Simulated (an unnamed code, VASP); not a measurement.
# WS2 in VASP and in the unnamed code

The input INCAR:

```
SYSTEM = WS2
  PREC = Accurate
  ENCUT = 520
  EDIFF = 1E-7
  ISMEAR = 0
  SIGMA = 0.05
  LREAL = .False.
  LASPH = .True.
  NELM = 80
  ALGO = Normal
  ISIF = 2
  LWAVE = .False.
  LCHARG = .False.
  NBANDS = 35
```

KPOINTS

```
Automatic mesh
0
Gamma
  12 12 4
  0 0 0
```

File POSCAR:

```
WS2
1.0
    3.1265905160      0.0000000000      0.0000000000
   -1.5632952580      2.7077068141      0.0000000000
    0.0000000000      0.0000000000     12.1520250223
W S
2 4
Direct
    0.3333333333      0.6666666667      0.2500000000
    0.6666666667      0.3333333333      0.7500000000
    0.3333333333      0.6666666667      0.6420050976
    0.6666666667      0.3333333333      0.1420050976
    0.3333333333      0.6666666667      0.8579949024
    0.6666666667      0.3333333333      0.3579949024
```

Input for the unnamed code:

```yaml
crystal:
  lattice:
    - [3.126590516, 0.0, 0.0]
    - [-1.563295258, 2.7077068141, 0.0]
    - [0.0, 0.0, 12.1520250223]
  atoms:
    - { symbol: W, position: [0.3333333333, 0.6666666667, 0.25] }
    - { symbol: W, position: [0.6666666667, 0.3333333333, 0.75] }
    - { symbol: S, position: [0.3333333333, 0.6666666667, 0.6420050976] }
    - { symbol: S, position: [0.6666666667, 0.3333333333, 0.1420050976] }
    - { symbol: S, position: [0.3333333333, 0.6666666667, 0.8579949024] }
    - { symbol: S, position: [0.6666666667, 0.3333333333, 0.3579949024] }
basis:
  ecutwfc: 420
kpoints:
  mp_grid: { grid: [12, 12, 4] }
hamiltonian:
  xc: lda
  pseudopotentials: { kind: paw, paw: { folder: soft_1 } }
scf:
  occupations: { method: gaussian, width: 0.05 }
output:
  forces: true
  stress: true
  eigenvalues: true
```

Alike in both runs: task single point; functional LDA; k mesh 12 × 12 × 4; occupations gaussian, width 0.05 eV; no spin polarisation.

|  | VASP | unnamed code |
| --- | --- | --- |
| version | VASP 6.6.1 | unnamed code |
| potentials or method | VASP PAW LDA potentials, release 64 (W_sv, S), cutoff 520 eV | scalar-relativistic, plane waves, PAW |
| valence electrons in the cell | 52 | 52 |

```csv
,VASP,unnamed code,unnamed code less VASP
gap on the k mesh at the Fermi level (eV),none,none,-
rms of the force components (eV/Å),3.344,3.321,-0.0223
```

LDA's correlation is that of Perdew and Zunger in VASP and of Perdew and Wang (1992) in the unnamed code. Atom by atom the forces differ by 0.022 eV/Å (rms over components). A gap of «none» marks a metal or a gap that the smearing closes.

Spin-orbit coupling is off throughout.

Time and hardware:

|  | VASP | unnamed code |
| --- | --- | --- |
| wall time | not given | 7.9 s |
| run on | 1 core | 2 threads |
| processor | Intel Xeon Platinum 8488C (Sapphire Rapids) | Arm Neoverse V1 |
| launch command | `mpirun -np 1 vasp_std > vasp.out` | `dft run input.yaml --threads 2 --pin off --max-ram 4096MiB --backend cpu --events-out ev --progress --plain --runs-dir out` |

Each run was timed once on a host shared with other jobs, which can slow it. A time includes anything else that the run computed. The unnamed code was a development build.
